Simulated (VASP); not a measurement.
A run of VASP 6.6.1:

File INCAR:

```
SYSTEM = ScTeI4
PREC     = Accurate       ! precision mode
ENCUT    = 600            ! plane-wave cutoff, eV
EDIFF    = 1E-6           ! SCF threshold, eV
ISMEAR   = 0              ! smearing method
SIGMA    = 0.1            ! smearing width, eV
LREAL    = .FALSE.        ! projectors in reciprocal space
LASPH    = .TRUE.         ! aspherical terms in the spheres
NELM     = 100            ! most SCF steps
ALGO     = Normal         ! electronic algorithm
ISIF     = 3              ! what is computed and relaxed
LWAVE    = .FALSE.        ! write WAVECAR
LCHARG   = .FALSE.        ! write CHGCAR
GGA      = PE             ! functional
IBRION   = 2              ! ionic algorithm
NSW      = 90             ! ionic steps
EDIFFG   = -0.04          ! ionic threshold
```

The input KPOINTS:

```
regular mesh
0
G
  3 3 4
  0 0 0
```

POSCAR

```
ScTeI4
1.0
    6.6506445400      0.0000000000      0.0000000000
   -3.3253222700      5.7596271200      0.0000000000
    0.0000000000      0.0000000000      6.3370038700
Sc Te I
1 1 4
Direct
    0.3333333300      0.6666666700      0.0000000000
    0.3333333300      0.6666666700      0.5000000000
    0.6666666700      0.3333333300      0.5000000000
    0.5194118400      0.4805881600      0.0000000000
    0.5194118400      0.0388236900      0.0000000000
    0.9611763100      0.4805881600      0.0000000000
```

Potentials or basis: VASP PAW PBE potentials, release 64 (Sc_sv, Te, I).

Launch:

```sh
$ cat potpaw_PBE.64/Sc_sv/POTCAR potpaw_PBE.64/Te/POTCAR potpaw_PBE.64/I/POTCAR > POTCAR
$ mpirun -np 1 vasp_std > vasp.out
```

Hardware: 1 thread of AMD EPYC 7R43 64-Core Processor (Zen 3), on a shared host.

Q: How long does it take, and how much memory?

A: Wall time 31 min on 1 thread of AMD EPYC 7R43 64-Core Processor (Zen 3) (shared host), peak memory 0.44 GiB. Counts: scf iterations 258, k points 9, ion steps 19.
